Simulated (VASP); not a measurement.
A run of VASP 6.6.1:

INCAR

```
SYSTEM = Al3Ni2
  PREC = Accurate
  ENCUT = 520
  EDIFF = 1E-6
  ISMEAR = 0
  SIGMA = 0.1
  LREAL = .FALSE.
  LASPH = .TRUE.
  NELM = 80
  ALGO = Fast
  ISIF = 2
  LWAVE = .FALSE.
  LCHARG = .FALSE.
  GGA = PS
  NBANDS = 22
```

Contents of KPOINTS:

```
regular mesh
0
G
  12 12 8
  0 0 0
```

File POSCAR:

```
Al3Ni2
1.0
    4.0030351879      0.0000000000      0.0000000000
   -2.0015175939      3.4667301650      0.0000000000
    0.0000000000      0.0000000000      4.8591749903
Al Ni
3 2
Direct
    0.0000000000      0.0000000000      0.0000000000
    0.3333333333      0.6666666667      0.6477478904
    0.6666666667      0.3333333333      0.3522521096
    0.3333333333      0.6666666667      0.1455322295
    0.6666666667      0.3333333333      0.8544677705
```

Potentials or basis: VASP PAW PBE potentials, release 64 (Al, Ni).

The run is started by

```bash
$ cat potpaw_PBE.64/Al/POTCAR potpaw_PBE.64/Ni/POTCAR > POTCAR
$ mpirun -np 1 vasp_std > vasp.out
```

Hardware: 1 thread of AMD EPYC 9R45 (Zen 5), with other jobs on the host.

Q: How long does it take, and how much memory?

A: Run time: 2 min on 1 thread of AMD EPYC 9R45 (Zen 5), with other jobs on the host, peak memory 0.26 GiB. Counts: scf iterations 17, k points 131.
